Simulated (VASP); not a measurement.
# Mg16HO16 (a cell with a defect) in VASP: single point with PBE

Aim: the single point of Mg16HO16 (a cell with a defect) with PBE.

Everything below comes from runs of VASP 6.6.1. Logs are shortened: lines on timing, memory, paths and dates and some standing lists are left out, and cuts for length are marked.

## Step 1: The cell of the first run

The cell holds a defect, 33 atoms: a = 7.369 Å, b = 7.369 Å, c = 7.369 Å, α = 109.47°, β = 109.47°, γ = 109.47°.

## Step 2: Single point, PBE

Input file INCAR:

```
  PREC = Accurate
  ENCUT = 520
  EDIFF = 1E-6
  ISMEAR = -1
  SIGMA = 0.01
  LREAL = Auto
  LASPH = True
  NELM = 120
  ALGO = Normal
  ISIF = 2
  LWAVE = False
  LCHARG = False
  GGA = PE
  NELECT = 128.0
  NBANDS = 86
  GGA_COMPAT = False
```

Input file KPOINTS:

```
Automatic mesh
0
Gamma
  1 1 1
  0.25 0.25 0.25
```

Input file POSCAR:

```
Mg16HO16
1.0
   -4.2543812300      4.2543812300      4.2543812300
    4.2543812300     -4.2543812300      4.2543812300
    4.2543812300      4.2543812300     -4.2543812300
Mg O H
16 16 1
Direct
    0.0007958854      0.0028662217      0.0020736271
    0.0070531996      0.2540042703      0.7533885251
    0.0010284692      0.4991166483      0.4983481464
    0.0070503790      0.7541726579      0.2532401169
    0.2578191612      0.0068656283      0.7513922301
    0.2523931077      0.2504004560      0.5024635510
    0.2523760664      0.5032402797      0.2495824757
    0.2578263302      0.7522040990      0.0060844336
    0.5020878207      0.0015951791      0.5009202008
    0.5068450342      0.2517172162      0.2509488319
    0.5020888784      0.5016905831      0.0008425432
    0.5069278900      0.7564258645      0.7556364430
    0.7547502977      0.0061488378      0.2490298689
    0.7547378400      0.2498406801      0.0053678781
    0.7553304056      0.4809935662      0.7742278658
    0.7553459190      0.7751201225      0.4802268273
    0.0092766722      0.0072313689      0.5024384004
    0.0094658889      0.2552901212      0.2544842461
    0.0092188494      0.5032010260      0.0063991679
   -0.0396457184      0.7310078321      0.7302920994
    0.2540466972      0.0037846867      0.2497218614
    0.2540335343      0.2505098726      0.0030093683
    0.2539740662      0.5047476669      0.7506867221
    0.2539643115      0.7514360672      0.5039406165
    0.4986096415     -0.0001010723     -0.0008740401
    0.5002370227      0.2491129597      0.7515796839
    0.5415021305      0.5214664319      0.5207935961
    0.5001306618      0.7523275012      0.2482517299
    0.7539522968      0.0056757960      0.7512539021
    0.7540995568      0.2498071852      0.5025600397
    0.7541146001      0.5033401767      0.2490613659
    0.7539356082      0.7519933751      0.0048549951
    0.7525684293      0.6267024171      0.6258787955
```

Potentials or basis: VASP PAW PBE potentials, release 64 (Mg, O, H).

Started as:

```sh
cat potpaw_PBE.64/Mg/POTCAR potpaw_PBE.64/O/POTCAR potpaw_PBE.64/H/POTCAR > POTCAR
mpirun -np 1 vasp_std > vasp.out
```

OUTCAR:

```text
PREC = Accurate
   ENCUT = 520
   EDIFF = 1E-6
   ISMEAR = -1
   LREAL = Auto
   LASPH = True
   NELM = 120
   ISIF = 2
   GGA = PE
   NELECT = 128.0

 ion  position               nearest neighbor table
   1  0.001  0.003  0.002-  18 2.11  22 2.13  21 2.13  29 2.13  32 2.13  20 2.15  13 2.97  14 2.97
                            12 2.97   2 3.01   4 3.01   7 3.01   6 3.01  10 3.04   8 3.05   5 3.05
   2  0.007  0.254  0.753-  29 2.12  30 2.13  17 2.13  19 2.13  22 2.13  23 2.13  15 2.89  16 2.89
                            11 2.98   7 2.99   6 2.99   5 3.00   8 3.00   1 3.01   3 3.01  14 3.03
   3  0.001  0.499  0.498-  18 2.11  23 2.13  24 2.13  31 2.13  30 2.13  20 2.16  13 2.97  14 2.97
                            10 2.97   6 3.01   7 3.01   2 3.01   4 3.01  12 3.04   8 3.05   5 3.06
   4  0.007  0.754  0.253-  32 2.12  31 2.13  19 2.13  17 2.13  21 2.13  24 2.13  16 2.89  15 2.89
                             9 2.98   6 2.99   7 2.99   8 3.00   5 3.00   1 3.01   3 3.01  13 3.03
   5  0.258  0.007  0.751-  26 2.06  25 2.11  17 2.12  24 2.12  22 2.12  20 2.36   6 2.96   9 2.98
                            11 2.98  14 2.99   2 3.00   4 3.00  12 3.01  10 3.01  16 3.03   1 3.05
   6  0.252  0.250  0.502-  17 2.07  18 2.11  26 2.12  23 2.13  21 2.13  27 2.31   5 2.96   4 2.99
                             2 2.99  13 2.99  11 3.00   9 3.00   3 3.01   1 3.01  15 3.04   7 3.04
   7  0.252  0.503  0.250-  19 2.07  18 2.11  28 2.12  22 2.13  24 2.13  27 2.31   8 2.96   2 2.99
                             4 2.99  14 2.99   9 3.00  11 3.00   3 3.01   1 3.01  16 3.04   6 3.04
   8  0.258  0.752  0.006-  28 2.06  25 2.11  19 2.12  21 2.12  23 2.12  20 2.36   7 2.96  11 2.98
                             9 2.98  13 2.99   4 3.00   2 3.00  10 3.01  12 3.01  15 3.03   1 3.05
   9  0.502  0.002  0.501-  29 2.12  30 2.12  28 2.13  26 2.13  24 2.13  21 2.13  15 2.89  16 2.90
                             5 2.98   8 2.98   4 2.98   7 3.00   6 3.00  12 3.01  10 3.01  14 3.04
  10  0.507  0.252  0.251-  25 2.11  21 2.13  22 2.13  30 2.13  31 2.13  27 2.16  14 2.97  13 2.97
                             3 2.97   8 3.01   5 3.01  11 3.01   9 3.01   6 3.04   7 3.04   1 3.04
  11  0.502  0.502  0.001-  32 2.12  31 2.12  26 2.13  28 2.13  23 2.13  22 2.13  16 2.89  15 2.90
                             8 2.98   5 2.98   2 2.98   6 3.00   7 3.00  12 3.01  10 3.01  13 3.04
  12  0.507  0.756  0.756-  25 2.11  24 2.13  23 2.13  29 2.13  32 2.13  27 2.16  13 2.97  14 2.97
                             1 2.97   5 3.01   8 3.01   9 3.01  11 3.01   3 3.04   6 3.04   7 3.04
  13  0.755  0.006  0.249-  32 2.12  30 2.12  18 2.12  25 2.13  17 2.16  28 2.16  16 2.78  14 2.93
                             3 2.97   1 2.97  12 2.97  10 2.97   8 2.99   6 2.99   4 3.03   2 3.03
  14  0.755  0.250  0.005-  29 2.12  31 2.12  18 2.12  25 2.13  19 2.16  26 2.16  15 2.78  13 2.93
                             3 2.97   1 2.97  12 2.97  10 2.97   5 2.99   7 2.99   2 3.03   4 3.03
  15  0.755  0.481  0.774-  33 1.77  19 1.98  26 1.99  30 2.15  32 2.15  20 2.16  27 2.19  14 2.78
                             2 2.89   4 2.89   9 2.89  11 2.90   8 3.03   6 3.04   3 3.15   1 3.15
  16  0.755  0.775  0.480-  33 1.77  17 1.98  28 1.99  31 2.15  29 2.15  20 2.16  27 2.19  13 2.78
                             4 2.89   2 2.89  11 2.89   9 2.90   5 3.03   7 3.04   3 3.15   1 3.15
  17  0.009  0.007  0.502-  16 1.98   6 2.07   5 2.12   2 2.13   4 2.13  13 2.16
  18  0.009  0.255  0.254-   7 2.11   6 2.11   3 2.11   1 2.11  14 2.12  13 2.12
  19  0.009  0.503  0.006-  15 1.98   7 2.07   8 2.12   4 2.13   2 2.13  14 2.16
  20  0.960  0.731  0.730-  33 1.25   1 2.15  15 2.16  16 2.16   3 2.16   8 2.36   5 2.36
  21  0.254  0.004  0.250-   8 2.12  10 2.13   1 2.13   4 2.13   6 2.13   9 2.13
  22  0.254  0.251  0.003-   5 2.12  10 2.13   1 2.13   2 2.13   7 2.13  11 2.13
  23  0.254  0.505  0.751-   8 2.12   3 2.13  12 2.13   2 2.13   6 2.13  11 2.13
  24  0.254  0.751  0.504-   5 2.12  12 2.13   3 2.13   4 2.13   7 2.13   9 2.13
  25  0.499  1.000  0.999-  12 2.11  10 2.11   8 2.11   5 2.11  13 2.13  14 2.13
  26  0.500  0.249  0.752-  15 1.99   5 2.06   6 2.12  11 2.13   9 2.13  14 2.16
  27  0.542  0.521  0.521-  33 1.27  12 2.16  10 2.16  15 2.19  16 2.19   6 2.31   7 2.31
  28  0.500  0.752  0.248-  16 1.99   8 2.06   7 2.12   9 2.13  11 2.13  13 2.16
  29  0.754  0.006  0.751-  14 2.12   9 2.12   2 2.12   1 2.13  12 2.13  16 2.15
  30  0.754  0.250  0.503-  13 2.12   9 2.12   2 2.13   3 2.13  10 2.13  15 2.15
  31  0.754  0.503  0.249-  14 2.12  11 2.12   4 2.13   3 2.13  10 2.13  16 2.15
  32  0.754  0.752  0.005-  13 2.12  11 2.12   4 2.12   1 2.13  12 2.13  15 2.15
  33  0.753  0.627  0.626-  20 1.25  27 1.27  15 1.77  16 1.77

  LATTYP: Found a body centered cubic cell.
 ALAT       =     8.5087624600

  Lattice vectors:

 A1 = (  -4.2543812300,   4.2543812300,   4.2543812300)
 A2 = (   4.2543812300,  -4.2543812300,   4.2543812300)
 A3 = (   4.2543812300,   4.2543812300,  -4.2543812300)

Analysis of symmetry for initial positions (statically):
=====================================================================
 Subroutine PRICEL returns:
 Original cell was already a primitive cell.

 Routine SETGRP: Setting up the symmetry group for a
 body centered cubic supercell.

 Subroutine GETGRP returns: Found  1 space group operations
 (whereof  1 operations were pure point group operations)
 out of a pool of 48 trial point group operations.

The static configuration has the point symmetry C_1 .

Analysis of symmetry for dynamics (positions and initial velocities):
=====================================================================
 Subroutine PRICEL returns:
 Original cell was already a primitive cell.

[... 101 lines left out ...]

Automatic generation of k-mesh.
 Grid dimensions read from file:
 generate k-points for:    1    1    1

 Generating k-lattice:

  Cartesian coordinates                     Fractional coordinates (reciprocal lattice)
     0.000000000  0.117525904  0.117525904     1.000000000  0.000000000  0.000000000
     0.117525904  0.000000000  0.117525904     0.000000000  1.000000000  0.000000000
     0.117525904  0.117525904  0.000000000     0.000000000  0.000000000  1.000000000

  Length of vectors
     0.166206727  0.166206727  0.166206727

  Shift w.r.t. Gamma in fractional coordinates (k-lattice)
     0.250000000  0.250000000  0.250000000

 Subroutine IBZKPT returns following result:
 ===========================================

 Found      1 irreducible k-points:

 Following reciprocal coordinates:
            Coordinates               Weight
  0.250000  0.250000  0.250000      2.000000
   k-points           NKPTS =      1   k-points in BZ     NKDIM =      1   number of bands    NBANDS=     86
   number of dos      NEDOS =    301   number of ions     NIONS =     33
   total plane-waves  NPLWV = 175616
   dimension x,y,z NGX =    56 NGY =   56 NGZ =   56
   dimension x,y,z NGXF=   112 NGYF=  112 NGZF=  112
   ions per type =              16  16   1
   NGX,Y,Z   is equivalent  to a cutoff of  12.63, 12.63, 12.63 a.u.
   NGXF,Y,Z  is equivalent  to a cutoff of  25.27, 25.27, 25.27 a.u.
 SYSTEM =  unknown system
   PREC   = accura    normal or accurate (medium, high low for compatibility)
   ISTART =      0    job   : 0-new  1-cont  2-samecut
   ICHARG =      2    charge: 1-file 2-atom 10-const
   ISPIN  =      1    spin polarized calculation?
   LNONCOLLINEAR =      F non collinear calculations
   LSORBIT =      F    spin-orbit coupling
   LASPH  =      T    aspherical Exc in radial PAW
   ENCUT  =  520.0 eV  38.22 Ry    6.18 a.u.  13.70 13.70 13.70*2*pi/ulx,y,z
   NELM   =    120;   NELMIN=  2; NELMDL= -5     # of ELM steps
   EDIFF  = 0.1E-05   stopping-criterion for ELM
   LREAL  =      T    real-space projection
   EDIFFG = 0.1E-04   stopping-criterion for IOM
   NSW    =      0    number of steps for IOM
   IBRION =     -1    ionic relax: 0-MD 1-quasi-New 2-CG
   NFREE  =      0    steps in history (QN), initial steepest desc. (CG)
   ISIF   =      2    stress and relaxation
   ISYM   =      2    0-nonsym 1-usesym 2-fastsym
   POTIM  = 0.5000    time-step for ionic-motion
   TEBEG  =    0.0;   TEEND  =   0.0 temperature during run
   PSTRESS=    0.0 pullay stress
   NELECT =     128.0000    total number of electrons
   NUPDOWN=      -1.0000    fix difference up-down
   EMIN   =  10.00;   EMAX   =-10.00  energy-range for DOS
   EFERMI =   0.00;   METHOD = LEGACY
   ISMEAR =    -1;   SIGMA  =   0.01  broadening in eV -4-tet -1-fermi 0-gaus
   EFERMI_NEDOS =   21; number of points for ismear=-14 and -15
   IALGO  =     38    algorithm
   IMIX   =      4    mixing-type and parameters
     AMIX     =   0.40;   BMIX     =  1.00
     AMIX_MAG =   1.60;   BMIX_MAG =  1.00
  volume/ion in A,a.u.               =       9.33        62.99
  Fermi-wavevector in a.u.,A,eV,Ry     =   1.221673  2.308628 20.306500  1.492486
  Thomas-Fermi vector in A             =   2.356847
   LORBIT       =      0    0 simple, 1 ext, 2 COOP (PROOUT), +10 PAW based schemes
   GGA     = PE    functional components
   LHFCALC =     F    Hartree Fock is set to
   AEXX    =    0.0000 exact exchange contribution
   IVDW    =     0    specifies the selected vdW correction
   LEPSILON=     F    determine dielectric tensor
   LRPA    =     F    only Hartree local field effects (RPA)
 non-spin polarized calculation
  energy-cutoff  :      520.00
  volume of cell :      308.01
 maximum number of plane-waves:      8280
 NGX is ok and might be reduce to    54

 number of electron     127.9999996 magnetization

 Free energy of the ion-electron system (eV)
  ---------------------------------------------------
  ext. energy  EPLUGINS =         0.00000000
  ---------------------------------------------------
  free energy    TOTEN  =      -197.13513553 eV

  energy without entropy =     -197.13513553  energy(sigma->0) =     -197.13513553

 E-fermi :   3.0273     XC(G=0): -10.9213

 val. band max:        2.7567661195   @ k =   0.2500   0.2500   0.2500
 cond. band min:       9.2972991335   @ k =   0.2500   0.2500   0.2500
 fundamental gap:      6.5405330140
 Fermi energy:         3.0272930707

 k-point     1 :       0.2500    0.2500    0.2500
  band No.  band energies     occupation
      1     -14.9934      2.00000
      2     -13.6891      2.00000
      3     -13.5714      2.00000
      4     -13.4983      2.00000
      5     -13.3130      2.00000
      6     -13.1108      2.00000
[... 68 lines left out ...]
     75      12.5027      0.00000
     76      12.5229      0.00000
 [bands above 76 left out]

------------------------ aborting loop because EDIFF is reached ----------------------------------------

  FORCE on cell =-STRESS in cart. coord.  units (eV):
  Direction    XX          YY          ZZ          XY          YZ          ZX
  --------------------------------------------------------------------------------------
  -------------------------------------------------------------------------------------
  Total       -7.1766154     -4.3544941     -4.3407497     -0.0012670     -6.6390157      0.0010716
  in kB      -37.3302634    -22.6505674    -22.5790740     -0.0065906    -34.5338563      0.0055739
  external PRESSURE =     -27.5199682 kB  Pullay stress =       0.0000000 kB

 VOLUME and BASIS-vectors are now :
 -----------------------------------------------------------------------------
  energy-cutoff  :      520.00
  volume of cell :      308.01
      direct lattice vectors                 reciprocal lattice vectors
    -4.254381230  4.254381230  4.254381230     0.000000000  0.117525904  0.117525904
     4.254381230 -4.254381230  4.254381230     0.117525904  0.000000000  0.117525904
     4.254381230  4.254381230 -4.254381230     0.117525904  0.117525904  0.000000000

 POSITION                                       TOTAL-FORCE (eV/Angst)
 -----------------------------------------------------------------------------------
      0.01763      0.00001      0.00676         0.031841      0.002205     -0.001671
      4.25583      2.15458     -2.09456         0.003942     -0.005402      0.003334
      4.23922      0.00111      0.00765        -0.019404     -0.001670     -0.002855
      4.25592     -2.10116      2.16115        -0.001138      0.000252     -0.004228
      2.12906      4.26436     -2.07064        -0.000959     -0.005736      0.004692
      2.12919      2.14615      0.00140        -0.001707      0.011364     -0.015003
[... 25 lines left out ...]
      0.01239      0.02892      6.38614        -0.013812      0.011125      0.015009
      2.12725      3.19821      3.20522         0.019159      0.011938      0.005967
 -----------------------------------------------------------------------------------
    total drift:                               -0.001876     -0.005032      0.000055

  FREE ENERGIE OF THE ION-ELECTRON SYSTEM (eV)
  ---------------------------------------------------
  free  energy   TOTEN  =      -197.1351355322 eV

  energy  without entropy=     -197.1351355322  energy(sigma->0) =     -197.13513553
```

Run time: 2.2 min. Hardware: 1 thread of Intel Xeon 8481C, shared host; peak memory 0.41 GiB.

What came out:

| Item | Value |
| --- | --- |
| Free energy | -197.1351 eV |
| Largest force | 0.085 eV/Å |

Forces in eV/Å, atoms in the order of the input:
```
Mg   0.032  0.002 -0.002
Mg   0.004 -0.005  0.003
Mg  -0.019 -0.002 -0.003
Mg  -0.001  0.000 -0.004
Mg  -0.001 -0.006  0.005
Mg  -0.002  0.011 -0.015
Mg  -0.001 -0.016  0.009
Mg  -0.001  0.003 -0.010
Mg  -0.001 -0.008 -0.003
Mg  -0.002  0.001  0.001
Mg  -0.004 -0.006 -0.004
Mg   0.000  0.003 -0.001
Mg   0.001 -0.001 -0.014
Mg   0.001 -0.015  0.000
Mg   0.018 -0.029 -0.057
Mg   0.015 -0.054 -0.035
O    0.003 -0.003 -0.005
O    0.005  0.003  0.000
O    0.003  0.000 -0.002
O   -0.026  0.052  0.063
O    0.006 -0.006  0.003
O    0.004  0.005 -0.006
O   -0.007 -0.006  0.004
O   -0.005  0.006 -0.005
O    0.004  0.006  0.006
O    0.000  0.007  0.007
O   -0.020 -0.008  0.004
O    0.001  0.014  0.014
O   -0.022  0.015  0.010
O    0.005  0.006  0.008
O    0.008  0.007  0.006
O   -0.014  0.011  0.015
H    0.019  0.012  0.006
```

Caveat: the k points lie up to 1.04 Å⁻¹ apart, too coarse for converged energies, forces and pressures; the cell carries a net charge on a neutralising background, which shifts energy and pressure; the cell is charged against a uniform background, so pressure and absolute levels hang on convention.
